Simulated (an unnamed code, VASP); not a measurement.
## Two plane-wave programs on TePb

The input INCAR:

```
SYSTEM = TePb
  PREC = Accurate
  ENCUT = 500
  EDIFF = 1E-6
  ISMEAR = 0
  SIGMA = 0.05
  LREAL = .FALSE.
  LASPH = .TRUE.
  NELM = 120
  ALGO = Normal
  ISIF = 2
  LWAVE = .FALSE.
  LCHARG = .FALSE.
  GGA = PS
  NBANDS = 17
  GGA_COMPAT = .FALSE.
```

File KPOINTS:

```
regular mesh
0
G
  8 8 8
  0 0 0
```

File POSCAR:

```
TePb
1.0
    0.0000000000      3.5787255998      3.5787255998
    3.5787255998      0.0000000000      3.5787255998
    3.5787255998      3.5787255998      0.0000000000
Pb Te
1 1
Direct
    0.0000000000      0.0000000000      0.0000000000
    0.2500000000      0.2500000000      0.2500000000
```

Input for the unnamed code:

```yaml
crystal:
  lattice:
    - [0.0, 3.5787255998, 3.5787255998]
    - [3.5787255998, 0.0, 3.5787255998]
    - [3.5787255998, 3.5787255998, 0.0]
  atoms:
    - { symbol: Pb, position: [0.0, 0.0, 0.0] }
    - { symbol: Te, position: [0.25, 0.25, 0.25] }
basis:
  ecutwfc: 420
  ecutrho_ratio: 4
kpoints:
  mp_grid: { grid: [8, 8, 8] }
hamiltonian:
  xc: pbesol
scf:
  occupations: { method: gaussian, width: 0.05 }
output:
  forces: true
  stress: true
  eigenvalues: true
```

Alike in both runs: task single point; functional PBEsol; k mesh 8 × 8 × 8; occupations gaussian, width 0.05 eV; no spin polarisation.

|  | VASP | unnamed code |
| --- | --- | --- |
| version | VASP 6.6.1 | unnamed code |
| potentials or method | VASP PAW PBE potentials, release 64 (Pb_d, Te) | scalar-relativistic, plane waves, PAW |
| plane-wave cutoff (eV) | 500 | 420 |
| valence electrons in the cell | 20 | 30 |

The unnamed code gave:

```
pressure (GPa) : 0.6
```

Problem. What did VASP give for the same quantities?

Solution. Pressure (GPa): 0.5.

VASP's potentials were made for PBE, not for PBEsol. With one functional, cell and mesh, what is left measures potentials, basis and numerics. VASP's potentials hold 20 valence electrons a cell and the unnamed code's 30, so a difference there can come from the potentials and not from the codes.

Neither program's run includes spin-orbit coupling.
